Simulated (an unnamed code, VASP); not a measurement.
# SnSe2: VASP beside the unnamed code

```
Sn Se
1.0
     3.81100    0.00000    0.00000
    -1.90550    3.30042    0.00000
     0.00000    0.00000    6.13600
Sn Se
1 2
Cartesian
  0.0000 0.0000 0.0000
  0.0000 2.2003 1.5279
  1.9055 1.1001 4.6081
```

Alike in both runs: task single point; functional PBE; k mesh 6 × 6 × 2; occupations gaussian, width 0.05 eV; no spin polarisation.

```csv
,VASP,unnamed code
version,VASP 6.6.1,unnamed code
potentials or method,"VASP PAW PBE potentials, release 64 (Sn_d, Se), cutoff 500 eV","plane waves, PAW"
valence electrons in the cell,26,46
```

VASP gave:

| Quantity | Value |
| --- | --- |
| gap on the k mesh at the Fermi level (eV) | 0.87 |

Question: Estimate the unnamed code's values.

Answer: gap on the k mesh at the Fermi level (eV): 0.88.

The functional is the same, so the differences come from potentials, cutoffs and numerics. VASP's potentials hold 26 valence electrons a cell and the unnamed code's 46, so a difference there can come from the potentials and not from the codes.

The k mesh is coarse, so the values compare programs but aren't converged.

How long it took:

|  | VASP | unnamed code |
| --- | --- | --- |
| wall time | not given | 2.8 s |
| run on | 1 core | 1 thread |
| processor | AMD EPYC 7R13 | Arm Neoverse N1 |
| launch command | `mpirun -np 1 vasp_std > vasp.out` | not recorded |

Each time is that of a single run on a shared host, so it is rough. A time includes anything else that the run computed. The unnamed code was a development build.
